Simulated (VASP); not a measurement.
# Y (P6_3/mmc) in VASP: further runs

The runs below take Y through single point, relaxation of cell and atoms, with PBEsol.

Everything below comes from runs of VASP 6.6.1. Logs are shortened: lines on timing, memory, paths and dates and some standing lists are left out, and cuts for length are marked.

### Step 1. The cell of the first run

Symmetry: P6_3/mmc, No. 194, hexagonal system. Conventional cell: a = 3.520 Å, b = 3.520 Å, c = 5.471 Å, α = 90.00°, β = 90.00°, γ = 120.00°. Within 4.5 Å of Y (site symmetry -6m2) lie 12 Y at 3.41 to 3.52 Å.

### Step 2. Single point, PBEsol

INCAR reads:

```
SYSTEM = Y
PREC = Accurate ; ENCUT = 500
EDIFF = 1E-6 ; ISMEAR = 0
SIGMA = 0.1 ; LREAL = .False.
LASPH = .True. ; NELM = 120
ALGO = Normal ; ISIF = 2
LWAVE = .False. ; LCHARG = .False.
GGA = PS ; NBANDS = 18
GGA_COMPAT = .False.
```

KPOINTS reads:

```
regular mesh
0
Gamma
  12 12 8
  0 0 0
```

POSCAR reads:

```
Y
1.0
    3.5202531112      0.0000000000      0.0000000000
   -1.7601265556      3.0486286220      0.0000000000
    0.0000000000      0.0000000000      5.4705403898
Y
2
Direct
    0.3333333333      0.6666666667      0.2500000000
    0.6666666667      0.3333333333      0.7500000000
```

Potentials or basis: VASP PAW PBE potentials, release 64 (Y_sv).

Command:

```sh
cat potpaw_PBE.64/Y_sv/POTCAR > POTCAR
mpirun -np 1 vasp_std > vasp.out
```

OUTCAR:

```text
SYSTEM = Y
   PREC = Accurate
   ENCUT = 500
   EDIFF = 1E-6
   ISMEAR = 0
   LREAL = .False.
   LASPH = .True.
   NELM = 120
   ISIF = 2
   GGA = PS

 ion  position               nearest neighbor table
   1  0.333  0.667  0.250-   2 3.41   2 3.41   2 3.41   2 3.41   2 3.41   2 3.41
   2  0.667  0.333  0.750-   1 3.41   1 3.41   1 3.41   1 3.41   1 3.41   1 3.41

  LATTYP: Found a hexagonal cell.
 ALAT       =     3.5202531112
 C/A-ratio  =     1.5540190483

  Lattice vectors:

 A1 = (   3.5202531112,   0.0000000000,   0.0000000000)
 A2 = (  -1.7601265556,   3.0486286220,   0.0000000000)
 A3 = (   0.0000000000,   0.0000000000,   5.4705403898)

Analysis of symmetry for initial positions (statically):
=====================================================================
 Subroutine PRICEL returns:
 Original cell was already a primitive cell.

 Routine SETGRP: Setting up the symmetry group for a
 hexagonal supercell.

 Subroutine GETGRP returns: Found 24 space group operations
 (whereof 12 operations were pure point group operations)
 out of a pool of 24 trial point group operations.

The static configuration has the point symmetry D_3d.
 The point group associated with its full space group is D_6h.

Analysis of symmetry for dynamics (positions and initial velocities):
=====================================================================
 Subroutine PRICEL returns:
 Original cell was already a primitive cell.

 Routine SETGRP: Setting up the symmetry group for a
 hexagonal supercell.

 Subroutine GETGRP returns: Found 24 space group operations
 (whereof 12 operations were pure point group operations)
 out of a pool of 24 trial point group operations.

The dynamic configuration has the point symmetry D_3d.
 The point group associated with its full space group is D_6h.

 Subroutine INISYM returns: Found 24 space group operations
 (whereof 12 operations are pure point group operations),
 and found     1 'primitive' translations

----------------------------------------------------------------------------------------

                                     Primitive cell

  volume of cell :      58.7095

  direct lattice vectors                    reciprocal lattice vectors
     3.520253111  0.000000000  0.000000000     0.284070483  0.164008170  0.000000000
    -1.760126556  3.048628622  0.000000000     0.000000000  0.328016339  0.000000000
     0.000000000  0.000000000  5.470540390     0.000000000  0.000000000  0.182797298

  length of vectors
     3.520253111  3.520253111  5.470540390     0.328016339  0.328016339  0.182797298

  position of ions in fractional coordinates (direct lattice)
     0.333333333  0.666666667  0.250000000
     0.666666667  0.333333333  0.750000000

  ion indices of the primitive-cell ions
   primitive index   ion index
                 1           1
                 2           2

----------------------------------------------------------------------------------------

 KPOINTS: regular mesh

Automatic generation of k-mesh.
 Grid dimensions read from file:
 generate k-points for:   12   12    8

 Generating k-lattice:

  Cartesian coordinates                     Fractional coordinates (reciprocal lattice)
     0.023672540  0.013667347  0.000000000     0.083333333 -0.000000000  0.000000000
     0.000000000  0.027334695  0.000000000     0.000000000  0.083333333  0.000000000
     0.000000000  0.000000000  0.022849662     0.000000000  0.000000000  0.125000000

  Length of vectors
     0.027334695  0.027334695  0.022849662

  Shift w.r.t. Gamma in fractional coordinates (k-lattice)
     0.000000000  0.000000000  0.000000000

 Subroutine IBZKPT returns following result:
 ===========================================

 Found     95 irreducible k-points:

 Following reciprocal coordinates:
            Coordinates               Weight
  0.000000  0.000000  0.000000      1.000000
  0.083333  0.000000  0.000000      6.000000
  0.166667  0.000000  0.000000      6.000000
  0.250000  0.000000  0.000000      6.000000
  0.333333  0.000000  0.000000      6.000000
  0.416667  0.000000  0.000000      6.000000
[... 16 lines left out ...]
  0.250000  0.000000  0.125000     12.000000
  0.333333  0.000000  0.125000     12.000000
 [... further k-points ...]
   k-points           NKPTS =     95   k-points in BZ     NKDIM =     95   number of bands    NBANDS=     18
   number of dos      NEDOS =    301   number of ions     NIONS =      2
   total plane-waves  NPLWV =  31360
   dimension x,y,z NGX =    28 NGY =   28 NGZ =   40
   dimension x,y,z NGXF=    56 NGYF=   56 NGZF=   80
   ions per type =               2
   NGX,Y,Z   is equivalent  to a cutoff of  13.22, 13.22, 12.16 a.u.
   NGXF,Y,Z  is equivalent  to a cutoff of  26.45, 26.45, 24.31 a.u.
 SYSTEM =  Y
   PREC   = accura    normal or accurate (medium, high low for compatibility)
   ISTART =      0    job   : 0-new  1-cont  2-samecut
   ICHARG =      2    charge: 1-file 2-atom 10-const
   ISPIN  =      1    spin polarized calculation?
   LNONCOLLINEAR =      F non collinear calculations
   LSORBIT =      F    spin-orbit coupling
   LASPH  =      T    aspherical Exc in radial PAW
   ENCUT  =  500.0 eV  36.75 Ry    6.06 a.u.   6.42  6.42  9.97*2*pi/ulx,y,z
   NELM   =    120;   NELMIN=  2; NELMDL= -5     # of ELM steps
   EDIFF  = 0.1E-05   stopping-criterion for ELM
   LREAL  =      F    real-space projection
   EDIFFG = 0.1E-04   stopping-criterion for IOM
   NSW    =      0    number of steps for IOM
   IBRION =     -1    ionic relax: 0-MD 1-quasi-New 2-CG
   NFREE  =      0    steps in history (QN), initial steepest desc. (CG)
   ISIF   =      2    stress and relaxation
   ISYM   =      2    0-nonsym 1-usesym 2-fastsym
   POTIM  = 0.5000    time-step for ionic-motion
   TEBEG  =    0.0;   TEEND  =   0.0 temperature during run
   PSTRESS=    0.0 pullay stress
   NELECT =      22.0000    total number of electrons
   NUPDOWN=      -1.0000    fix difference up-down
   EMIN   =  10.00;   EMAX   =-10.00  energy-range for DOS
   EFERMI =   0.00;   METHOD = LEGACY
   ISMEAR =     0;   SIGMA  =   0.10  broadening in eV -4-tet -1-fermi 0-gaus
   EFERMI_NEDOS =   21; number of points for ismear=-14 and -15
   IALGO  =     38    algorithm
   IMIX   =      4    mixing-type and parameters
     AMIX     =   0.40;   BMIX     =  1.00
     AMIX_MAG =   1.60;   BMIX_MAG =  1.00
  volume/ion in A,a.u.               =      29.35       198.10
  Fermi-wavevector in a.u.,A,eV,Ry     =   1.180265  2.230377 18.953261  1.393025
  Thomas-Fermi vector in A             =   2.316561
   LORBIT       =      0    0 simple, 1 ext, 2 COOP (PROOUT), +10 PAW based schemes
   GGA     = PS    functional components
   LHFCALC =     F    Hartree Fock is set to
   AEXX    =    0.0000 exact exchange contribution
   IVDW    =     0    specifies the selected vdW correction
   LEPSILON=     F    determine dielectric tensor
   LRPA    =     F    only Hartree local field effects (RPA)
 non-spin polarized calculation
 Gauss-broadening in eV      SIGMA  =   0.10
  energy-cutoff  :      500.00
  volume of cell :       58.71
 maximum number of plane-waves:      1512
 NGX is ok and might be reduce to    28
   NGX = 13   NGY = 13   NGZ = 19

 number of electron      21.9999999 magnetization

 Free energy of the ion-electron system (eV)
  ---------------------------------------------------
  ext. energy  EPLUGINS =         0.00000000
  ---------------------------------------------------
  free energy    TOTEN  =       -13.61709479 eV

  energy without entropy =      -13.60083770  energy(sigma->0) =      -13.60896625

 E-fermi :   3.4532     XC(G=0):  -9.9821

 val. band max:        3.4358639004   @ k =   0.2500   0.0000   0.0000
 cond. band min:       3.4585230253   @ k =   0.1667   0.0833   0.3750
 fundamental gap:      0.0226591249
 Fermi energy:         3.4531731275

 k-point     1 :       0.0000    0.0000    0.0000
  band No.  band energies     occupation
      1     -38.8903      2.00000
      2     -38.7662      2.00000
      3     -19.3555      2.00000
      4     -18.6600      2.00000
      5     -18.6600      2.00000
      6     -18.5269      2.00000
[... 10 lines left out ...]
     17       6.4083      0.00000
     18       6.4083      0.00000

 k-point     2 :       0.0833    0.0000    0.0000
  band No.  band energies     occupation
      1     -38.8847      2.00000
      2     -38.7644      2.00000
      3     -19.3376      2.00000
      4     -18.6962      2.00000
      5     -18.6725      2.00000
      6     -18.5651      2.00000
[... 10 lines left out ...]
     17       6.1957      0.00000
     18       6.2466      0.00000

 k-point     3 :       0.1667    0.0000    0.0000
  band No.  band energies     occupation
      1     -38.8691      2.00000
      2     -38.7597      2.00000
      3     -19.2862      2.00000
      4     -18.7952      2.00000
      5     -18.7054      2.00000
      6     -18.6666      2.00000
[... 10 lines left out ...]
     17       6.4401      0.00000
     18       6.5526      0.00000

 k-point     4 :       0.2500    0.0000    0.0000
  band No.  band energies     occupation
      1     -38.8468      2.00000
      2     -38.7543      2.00000
      3     -19.2082      2.00000
      4     -18.9309      2.00000
      5     -18.7983      2.00000
      6     -18.7481      2.00000
[... 10 lines left out ...]
     17       7.0151      0.00000
     18       7.2223      0.00000

 k-point     5 :       0.3333    0.0000    0.0000
  band No.  band energies     occupation
      1     -38.8223      2.00000
      2     -38.7509      2.00000
      3     -19.1157      2.00000
      4     -19.0664      2.00000
      5     -18.9234      2.00000
      6     -18.7890      2.00000
[... 10 lines left out ...]
     17       7.7737      0.00000
     18       8.0489      0.00000

 k-point     6 :       0.4167    0.0000    0.0000
  band No.  band energies     occupation
      1     -38.8017      2.00000
      2     -38.7510      2.00000
      3     -19.1650      2.00000
      4     -19.0285      2.00000
      5     -19.0115      2.00000
      6     -18.8180      2.00000
[... 10 lines left out ...]
     17       8.7717      0.00000
     18       8.8865      0.00000

 k-point     7 :       0.5000    0.0000    0.0000
  band No.  band energies     occupation
      1     -38.7929      2.00000
      2     -38.7523      2.00000
      3     -19.2008      2.00000
      4     -19.0431      2.00000
      5     -18.9870      2.00000
      6     -18.8285      2.00000
[... 10 lines left out ...]
     17       9.4491      0.00000
     18       9.6583      0.00000

 k-point     8 :       0.0833    0.0833    0.0000
  band No.  band energies     occupation
      1     -38.8741      2.00000
      2     -38.7611      2.00000
      3     -19.3029      2.00000
      4     -18.7561      2.00000
      5     -18.7106      2.00000
      6     -18.6220      2.00000
[... 10 lines left out ...]
     17       6.2247      0.00000
     18       6.4803      0.00000
[... 229 lines left out ...]
     17       8.6770      0.00000
     18       9.1765      0.00000

 k-point    20 :       0.0000    0.0000    0.1250
  band No.  band energies     occupation
      1     -38.8856      2.00000
      2     -38.7710      2.00000
      3     -19.3243      2.00000
      4     -18.6550      2.00000
      5     -18.6550      2.00000
      6     -18.5320      2.00000
[... 10 lines left out ...]
     17       6.6143      0.00000
     18       6.6143      0.00000

 k-point    21 :       0.0833    0.0000    0.1250
  band No.  band energies     occupation
      1     -38.8802      2.00000
      2     -38.7690      2.00000
      3     -19.3083      2.00000
      4     -18.6901      2.00000
      5     -18.6672      2.00000
      6     -18.5823      2.00000
[... 10 lines left out ...]
     17       6.5038      0.00000
     18       6.5456      0.00000

 k-point    22 :       0.1667    0.0000    0.1250
  band No.  band energies     occupation
      1     -38.8650      2.00000
      2     -38.7639      2.00000
      3     -19.2635      2.00000
      4     -18.7858      2.00000
      5     -18.6993      2.00000
      6     -18.6893      2.00000
[... 10 lines left out ...]
     17       6.5616      0.00000
     18       6.6707      0.00000

 k-point    23 :       0.2500    0.0000    0.1250
  band No.  band energies     occupation
      1     -38.8433      2.00000
      2     -38.7578      2.00000
      3     -19.2014      2.00000
      4     -18.9120      2.00000
      5     -18.8208      2.00000
      6     -18.7412      2.00000
[... 10 lines left out ...]
     17       7.1069      0.00000
     18       7.1646      0.00000

 k-point    24 :       0.3333    0.0000    0.1250
  band No.  band energies     occupation
      1     -38.8196      2.00000
      2     -38.7536      2.00000
      3     -19.1623      2.00000
      4     -19.0081      2.00000
      5     -18.9385      2.00000
      6     -18.7813      2.00000
[... 10 lines left out ...]
     17       7.7834      0.00000
     18       7.9461      0.00000

 [... further k-points ...]

------------------------ aborting loop because EDIFF is reached ----------------------------------------

  FORCE on cell =-STRESS in cart. coord.  units (eV):
  Direction    XX          YY          ZZ          XY          YZ          ZX
  --------------------------------------------------------------------------------------
  -------------------------------------------------------------------------------------
  Total        1.0271969      1.0271969      1.0465273      0.0000000      0.0000000     -0.0000000
  in kB       28.0321009     28.0321009     28.5596242      0.0000000      0.0000000     -0.0000000
  external PRESSURE =      28.2079420 kB  Pullay stress =       0.0000000 kB

 VOLUME and BASIS-vectors are now :
 -----------------------------------------------------------------------------
  energy-cutoff  :      500.00
  volume of cell :       58.71
      direct lattice vectors                 reciprocal lattice vectors
     3.520253111  0.000000000  0.000000000     0.284070483  0.164008170  0.000000000
    -1.760126556  3.048628622  0.000000000     0.000000000  0.328016339  0.000000000
     0.000000000  0.000000000  5.470540390     0.000000000  0.000000000  0.182797298

 POSITION                                       TOTAL-FORCE (eV/Angst)
 -----------------------------------------------------------------------------------
     -0.00000      2.03242      1.36764         0.000000      0.000000      0.000000
      1.76013      1.01621      4.10291        -0.000000     -0.000000      0.000000
 -----------------------------------------------------------------------------------
    total drift:                               -0.000000      0.000000     -0.000000

  FREE ENERGIE OF THE ION-ELECTRON SYSTEM (eV)
  ---------------------------------------------------
  free  energy   TOTEN  =       -13.6170947888 eV

  energy  without entropy=      -13.6008377013  energy(sigma->0) =      -13.60896625
```

Run time: 2.5 min. Hardware: 1 thread of Intel Xeon 8259CL, shared host; peak memory 0.25 GiB.

Results:

| Quantity | Value |
| --- | --- |
| Free energy | -13.6171 eV |
| Pressure | 2.8 GPa |
| Band gap on the k mesh | zero (bands 11 and 12 overlap by 1.79 eV) |

Caveat: the PAW data sets were made with another functional, which shifts forces and pressure a little.

[end of part 1 of 2]

The gap in the log of VASP goes by the Fermi energy; the results here count the filled bands.